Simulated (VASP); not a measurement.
Runs of VASP 6.6.1 on KI. The structure is that of space group Fm-3m (No. 225), or close to it. The cells are those of the table. 

| task | cell | smearing | gap on the mesh (eV) | pressure (GPa) |
| --- | --- | --- | --- | --- |
| relaxation of cell and atoms | relaxed from a = 5.073 Å, angles 60.0°, 2 atoms | gaussian 0.01 eV | 3.85 | 0.0 |
| single point | a = 5.079 Å, angles 60.0°, 2 atoms | gaussian 0.01 eV | 3.85 | 0.0 |
| single point | a = 4.117 Å, angles 60.0°, 2 atoms | gaussian 0.01 eV | 2.97 | (b) |
| relaxation of cell and atoms | relaxed to 30 GPa from a = 5.079 Å, angles 60.0°, 2 atoms | gaussian 0.01 eV | 2.99 | 30.0 |
| single point | a = 5.073 Å, angles 60.0°, 2 atoms | gaussian 0.02 eV | (a) | 0.1 |

Alike in all rows: level PBE; potentials or basis VASP PAW PBE potentials, release 64 (K_sv, I); no spin polarisation; k mesh 6 × 6 × 6; cutoff (eV) 500.

Question: Estimate the missing entries.

Answer: (a) 3.86; (b) 30.4.

Caveats: spin-orbit coupling is left out, which moves the levels of the heavy elements; the cell stands under pressure (at least some runs); the cell is relaxed towards a set pressure, so the run minimises the enthalpy, not the energy (at least some runs).

A k mesh can miss the band edges, and the runs leave out spin-orbit coupling on I.

Wall-clock times with 2 atoms in the input: PBE single point (3 runs), 10 to 25 s each; PBE cell relaxation (2 runs), 49 s to 4.5 min each. They ran on one MPI rank of AMD EPYC 7R43 (Zen 3). Launch command: `mpirun -np 1 vasp_std > vasp.out`. This isn't a like-for-like benchmark. The hosts were shared, so the times are rough.
